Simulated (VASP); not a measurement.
# Al (P6/mmm) in VASP: a series of runs, part 2 of 2

VASP 6.6.1. The steps go on from the part before.

## (4) Single point, r2SCAN

This run uses another cell than the first one, of 16.50 Å³/atom.

POSCAR

```
Al
1.0
    4.5169641197      0.0000000000      0.0000000000
   -2.2584820599      3.9118056756      0.0000000000
    0.0000000000      0.0000000000      2.8013412270
Al
3
Direct
    1.0000000000      1.0000000000      0.0000000000
    0.3333333333      0.6666666667      0.5000000000
    0.6666666667      0.3333333333      0.5000000000
```

INCAR.step1

```
SYSTEM = Al
PREC = Accurate
ENCUT = 520
ISMEAR = -1
SIGMA = 0.1
LREAL = .False.
LASPH = .True.
NELM = 100
NBANDS = 12
GGA = PE
ALGO = Normal
EDIFF = 1E-4
LWAVE = .True.
LCHARG = .False.
```

INCAR.step2

```
SYSTEM = Al
PREC = Accurate
ENCUT = 520
EDIFF = 1E-6
ISMEAR = -1
SIGMA = 0.1
LREAL = .False.
LASPH = .True.
NELM = 100
ALGO = Normal
ISIF = 2
LWAVE = .False.
LCHARG = .False.
METAGGA = R2SCAN
LMIXTAU = .True.
NBANDS = 12
ISTART = 1
```

KPOINTS

```
regular mesh
0
Gamma
  11 11 15
  0 0 0
```

Potentials or basis: VASP PAW PBE potentials, release 64 (Al).

Command:

```bash
> cat potpaw_PBE.64/Al/POTCAR > POTCAR
> cp INCAR.step1 INCAR
> mpirun -np 1 vasp_std > vasp.out
> cp INCAR.step2 INCAR
> mpirun -np 1 vasp_std > vasp.out
```

OUTCAR:

```text
SYSTEM = Al
   PREC = Accurate
   ENCUT = 520
   EDIFF = 1E-6
   ISMEAR = -1
   LREAL = .False.
   LASPH = .True.
   NELM = 100
   ISIF = 2
   METAGGA = R2SCAN
   ISTART = 1

 ion  position               nearest neighbor table
   1  0.000  0.000  0.000-   2 2.96   3 2.96   2 2.96   3 2.96   2 2.96   2 2.96   3 2.96   3 2.96
                             3 2.96   3 2.96   2 2.96   2 2.96
   2  0.333  0.667  0.500-   3 2.61   3 2.61   3 2.61   1 2.96   1 2.96   1 2.96   1 2.96   1 2.96
                             1 2.96
   3  0.667  0.333  0.500-   2 2.61   2 2.61   2 2.61   1 2.96   1 2.96   1 2.96   1 2.96   1 2.96
                             1 2.96

  LATTYP: Found a hexagonal cell.
 ALAT       =     4.5169641197
 C/A-ratio  =     0.6201823067

  Lattice vectors:

 A1 = (   4.5169641197,   0.0000000000,   0.0000000000)
 A2 = (  -2.2584820599,   3.9118056756,   0.0000000000)
 A3 = (   0.0000000000,   0.0000000000,   2.8013412270)

Analysis of symmetry for initial positions (statically):
=====================================================================
 Subroutine PRICEL returns:
 Original cell was already a primitive cell.

 Routine SETGRP: Setting up the symmetry group for a
 hexagonal supercell.

 Subroutine GETGRP returns: Found 24 space group operations
 (whereof 24 operations were pure point group operations)
 out of a pool of 24 trial point group operations.

The static configuration has the point symmetry D_6h.

Analysis of symmetry for dynamics (positions and initial velocities):
=====================================================================
 Subroutine PRICEL returns:
 Original cell was already a primitive cell.

 Routine SETGRP: Setting up the symmetry group for a
 hexagonal supercell.

 Subroutine GETGRP returns: Found 24 space group operations
 (whereof 24 operations were pure point group operations)
 out of a pool of 24 trial point group operations.

The dynamic configuration has the point symmetry D_6h.

 Subroutine INISYM returns: Found 24 space group operations
 (whereof 24 operations are pure point group operations),
 and found     1 'primitive' translations

----------------------------------------------------------------------------------------

                                     Primitive cell

  volume of cell :      49.4983

  direct lattice vectors                    reciprocal lattice vectors
     4.516964120  0.000000000  0.000000000     0.221387634  0.127818210  0.000000000
    -2.258482060  3.911805676  0.000000000     0.000000000  0.255636420  0.000000000
     0.000000000  0.000000000  2.801341227     0.000000000  0.000000000  0.356971864

  length of vectors
     4.516964120  4.516964120  2.801341227     0.255636420  0.255636420  0.356971864

  position of ions in fractional coordinates (direct lattice)
     0.000000000  0.000000000  0.000000000
     0.333333333  0.666666667  0.500000000
     0.666666667  0.333333333  0.500000000

  ion indices of the primitive-cell ions
   primitive index   ion index
                 1           1
                 2           2
                 3           3

----------------------------------------------------------------------------------------

 KPOINTS: regular mesh

Automatic generation of k-mesh.
 Grid dimensions read from file:
 generate k-points for:   11   11   15
[... 47 lines left out ...]
   number of dos      NEDOS =    301   number of ions     NIONS =      3
   total plane-waves  NPLWV =  31104
   dimension x,y,z NGX =    36 NGY =   36 NGZ =   24
   dimension x,y,z NGXF=    72 NGYF=   72 NGZF=   48
   ions per type =               3
   NGX,Y,Z   is equivalent  to a cutoff of  13.25, 13.25, 14.24 a.u.
   NGXF,Y,Z  is equivalent  to a cutoff of  26.50, 26.50, 28.49 a.u.
 SYSTEM =  Al
   PREC   = accura    normal or accurate (medium, high low for compatibility)
   ISTART =      1    job   : 0-new  1-cont  2-samecut
   ICHARG =      0    charge: 1-file 2-atom 10-const
   ISPIN  =      1    spin polarized calculation?
   LNONCOLLINEAR =      F non collinear calculations
   LSORBIT =      F    spin-orbit coupling
   LASPH  =      T    aspherical Exc in radial PAW
   ENCUT  =  520.0 eV  38.22 Ry    6.18 a.u.   8.40  8.40  5.21*2*pi/ulx,y,z
   NELM   =    100;   NELMIN=  2; NELMDL=  0     # of ELM steps
   EDIFF  = 0.1E-05   stopping-criterion for ELM
   LREAL  =      F    real-space projection
   EDIFFG = 0.1E-04   stopping-criterion for IOM
   NSW    =      0    number of steps for IOM
   IBRION =     -1    ionic relax: 0-MD 1-quasi-New 2-CG
   NFREE  =      0    steps in history (QN), initial steepest desc. (CG)
   ISIF   =      2    stress and relaxation
   ISYM   =      2    0-nonsym 1-usesym 2-fastsym
   POTIM  = 0.5000    time-step for ionic-motion
   TEBEG  =    0.0;   TEEND  =   0.0 temperature during run
   PSTRESS=    0.0 pullay stress
   NELECT =       9.0000    total number of electrons
   NUPDOWN=      -1.0000    fix difference up-down
   EMIN   =  10.00;   EMAX   =-10.00  energy-range for DOS
   EFERMI =   0.00;   METHOD = LEGACY
   ISMEAR =    -1;   SIGMA  =   0.10  broadening in eV -4-tet -1-fermi 0-gaus
   EFERMI_NEDOS =   21; number of points for ismear=-14 and -15
   IALGO  =     38    algorithm
   IMIX   =      4    mixing-type and parameters
     AMIX     =   0.40;   BMIX     =  1.00
     AMIX_MAG =   1.60;   BMIX_MAG =  1.00
  volume/ion in A,a.u.               =      16.50       111.34
  Fermi-wavevector in a.u.,A,eV,Ry     =   0.927454  1.752634 11.703335  0.860171
  Thomas-Fermi vector in A             =   2.053525
   LORBIT       =      0    0 simple, 1 ext, 2 COOP (PROOUT), +10 PAW based schemes
   METAGGA = R2SCAN    functional components
   LHFCALC =     F    Hartree Fock is set to
   AEXX    =    0.0000 exact exchange contribution
   IVDW    =     0    specifies the selected vdW correction
   LEPSILON=     F    determine dielectric tensor
   LRPA    =     F    only Hartree local field effects (RPA)
 non-spin polarized calculation
  energy-cutoff  :      520.00
  volume of cell :       49.50
 maximum number of plane-waves:      1360
 NGX is ok and might be reduce to    36
   NGX = 17   NGY = 17   NGZ = 11

 number of electron       9.0000000 magnetization

 Free energy of the ion-electron system (eV)
  ---------------------------------------------------
  ext. energy  EPLUGINS =         0.00000000
  ---------------------------------------------------
  free energy    TOTEN  =       -19.81231067 eV

  energy without entropy =      -19.77581908  energy(sigma->0) =      -19.79406488

 E-fermi :   7.9844     XC(G=0): -10.9172

 val. band max:        7.9770304380   @ k =   0.1818   0.0909   0.3333
 cond. band min:       7.9922838865   @ k =   0.0909  -0.0000   0.2667
 fundamental gap:      0.0152534485
 Fermi energy:         7.9843696845

 k-point     1 :       0.0000    0.0000    0.0000
  band No.  band energies     occupation
      1      -3.8422      2.00000
      2       5.6702      2.00000
      3       5.6702      2.00000
      4       5.7784      2.00000
      5       5.7784      2.00000
      6       7.0446      1.99983
      7       7.1784      1.99937
      8      14.8505      0.00000
      9      15.8289      0.00000
     10      22.6263      0.00000
     11      22.8425      0.00000
     12      22.8425      0.00000
[... 331 lines left out ...]
 k-point    24 :       0.1818    0.0909    0.0667
  band No.  band energies     occupation
      1      -3.1588      2.00000
      2       2.3144      2.00000
      3       3.1858      2.00000
      4       5.9557      2.00000
      5       7.6459      1.93444
      6      10.3967      0.00000
      7      11.1956      0.00000
      8      13.5106      0.00000
      9      17.5473      0.00000
     10      18.3641      0.00000
     11      18.6577      0.00000
     12      19.2113      0.00000

 [... further k-points ...]

------------------------ aborting loop because EDIFF is reached ----------------------------------------

  FORCE on cell =-STRESS in cart. coord.  units (eV):
  Direction    XX          YY          ZZ          XY          YZ          ZX
  --------------------------------------------------------------------------------------
  -------------------------------------------------------------------------------------
  Total        0.0753165      0.0753165     -0.5151519     -0.0000000     -0.0000000      0.0000000
  in kB        2.4378716      2.4378716    -16.6746202     -0.0000000     -0.0000000      0.0000000
  external PRESSURE =      -3.9329590 kB  Pullay stress =       0.0000000 kB

 VOLUME and BASIS-vectors are now :
 -----------------------------------------------------------------------------
  energy-cutoff  :      520.00
  volume of cell :       49.50
      direct lattice vectors                 reciprocal lattice vectors
     4.516964120  0.000000000  0.000000000     0.221387634  0.127818210  0.000000000
    -2.258482060  3.911805676  0.000000000     0.000000000  0.255636420  0.000000000
     0.000000000  0.000000000  2.801341227     0.000000000  0.000000000  0.356971864

 POSITION                                       TOTAL-FORCE (eV/Angst)
 -----------------------------------------------------------------------------------
      0.00000      0.00000      0.00000        -0.000000      0.000000     -0.000000
     -0.00000      2.60787      1.40067         0.000000      0.000000     -0.000000
      2.25848      1.30394      1.40067        -0.000000      0.000000      0.000000
 -----------------------------------------------------------------------------------
    total drift:                               -0.000000     -0.000000     -0.000000

  FREE ENERGIE OF THE ION-ELECTRON SYSTEM (eV)
  ---------------------------------------------------
  free  energy   TOTEN  =       -19.8123106674 eV

  energy  without entropy=      -19.7758190837  energy(sigma->0) =      -19.79406488
```

Run time: 4.2 min. Hardware: 1 thread of Intel Xeon 8259CL, shared host; peak memory 0.21 GiB.

What came out:

```yaml
Free_energy: -19.8123 eV
Pressure: -0.4 GPa
Band_gap_on_the_k_mesh: zero (an odd number of electrons rules out a gap without spin polarisation)
```

Stress tensor (GPa, compression positive):
```
 0.24  0.00  0.00
 0.00  0.24  0.00
 0.00  0.00 -1.67
```

Caveat: the PAW data sets were made with another functional, which shifts forces and pressure a little.

## (5) Relaxation of cell and atoms, r2SCAN

This run uses another cell than the first one, of 16.60 Å³/atom.

POSCAR

```
Al
1.0
    4.5439481664      0.0000000000      0.0000000000
   -2.2719740832      3.9351745456      0.0000000000
    0.0000000000      0.0000000000      2.7854402260
Al
3
Direct
    0.0000000000      0.0000000000      0.0000000000
    0.3333333333      0.6666666667      0.5000000000
    0.6666666667      0.3333333333      0.5000000000
```

INCAR.step1

```
PREC = Accurate
ENCUT = 600
ISMEAR = -1
SIGMA = 0.1
LREAL = False
LASPH = True
NELM = 100
GGA = PE
ALGO = Normal
EDIFF = 1E-4
LWAVE = True
LCHARG = False
```

INCAR.step2

```
PREC = Accurate
ENCUT = 600
EDIFF = 1E-7
ISMEAR = -1
SIGMA = 0.1
LREAL = False
LASPH = True
NELM = 100
ALGO = Normal
ISIF = 3
LWAVE = False
LCHARG = False
METAGGA = R2SCAN
LMIXTAU = True
IBRION = 2
NSW = 80
EDIFFG = -0.01
ISTART = 1
```

KPOINTS

```
regular mesh
0
Gamma
  8 8 11
```

Command:

```bash
> cat potpaw_PBE.64/Al/POTCAR > POTCAR
> cp INCAR.step1 INCAR
> mpirun -np 1 vasp_std > vasp.out
> cp INCAR.step2 INCAR
> mpirun -np 1 vasp_std > vasp.out
```

Run time: 5.1 min. Hardware: 1 thread of Intel Xeon 8259CL, shared host; peak memory 0.19 GiB.

The run converged. Its results:

```
Free energy                           : -19.7934 eV
Relaxed volume                        : 16.43 Å³/atom
Relaxed cell                          : a = 4.514 Å, b = 4.514 Å, c = 2.793 Å, α = 90.00°, β = 90.00°, γ = 120.00°
Space group after relaxing (to 0.1 Å) : P6/mmm (No. 191)
Energy gained by relaxing             : 0.7 meV/atom
Ionic steps                           : 5
Pressure after relaxing               : 0.0 GPa
Band gap on the k mesh                : zero (an odd number of electrons rules out a gap without spin polarisation)
```

The path:
```csv
step,energy change (eV),largest force (eV/Å),pressure (GPa),volume (Å³)
1,0.0000,0.0000,-0.83,49.81
2,-0.0017,0.0000,0.18,49.19
3,-0.0017,0.0000,0.08,49.24
4,-0.0019,0.0000,0.07,49.26
5,-0.0021,0.0000,0.05,49.28
```

Final structure:
```
CELL_PARAMETERS angstrom
4.51364 0.00000 0.00000
-2.25682 3.90893 0.00000
0.00000 0.00000 2.79335
ATOMIC_POSITIONS crystal
Al 0.00000 0.00000 0.00000
Al 0.33333 0.66667 0.50000
Al 0.66667 0.33333 0.50000
```

Levels at points of the mesh, in eV from the Fermi level:
```
           k point  band 1  band 2  band 3  band 4  band 5  band 6  band 7  band 8
(0.00, 0.00, 0.00)  -11.94   -2.42   -2.42   -2.31   -2.31   -1.04   -0.91    6.86
(0.50, 0.00, 0.00)   -9.40   -9.37   -4.77   -3.99    4.69    4.96    5.49    5.58
```

Caveat: the PAW data sets were made with another functional, which shifts forces and pressure a little.

## (6) The runs side by side

```tsv
task	cell	k mesh	cutoff (eV)	gap on the mesh (eV)	pressure (GPa)
single point	a = 4.634, b = 4.634, c = 2.874 Å, angles 90.0, 90.0, 120.0°, 3 atoms	9 × 9 × 13	520	none	-5.5
single point	a = 4.691, b = 4.691, c = 2.909 Å, angles 90.0, 90.0, 120.0°, 3 atoms	9 × 9 × 13	520	none	-7.3
single point	a = 4.517, b = 4.517, c = 2.801 Å, angles 90.0, 90.0, 120.0°, 3 atoms	11 × 11 × 15	520	none	-0.4
relaxation of cell and atoms	relaxed from a = 4.544, b = 4.544, c = 2.785 Å, angles 90.0, 90.0, 120.0°, 3 atoms	8 × 8 × 11	600	none	0.0
```

Alike in all rows: level r2SCAN; potentials or basis VASP PAW PBE potentials, release 64 (Al); no spin polarisation; smearing fermi-dirac 0.1 eV.

Caveats: the PAW data sets were made with another functional, which shifts forces and pressure a little; the cell stands under tension (at least some runs).

Total energies depend on the potentials used, so only differences within one code and one set of settings carry meaning.

The gap in the log of VASP goes by the Fermi energy; the results here count the filled bands.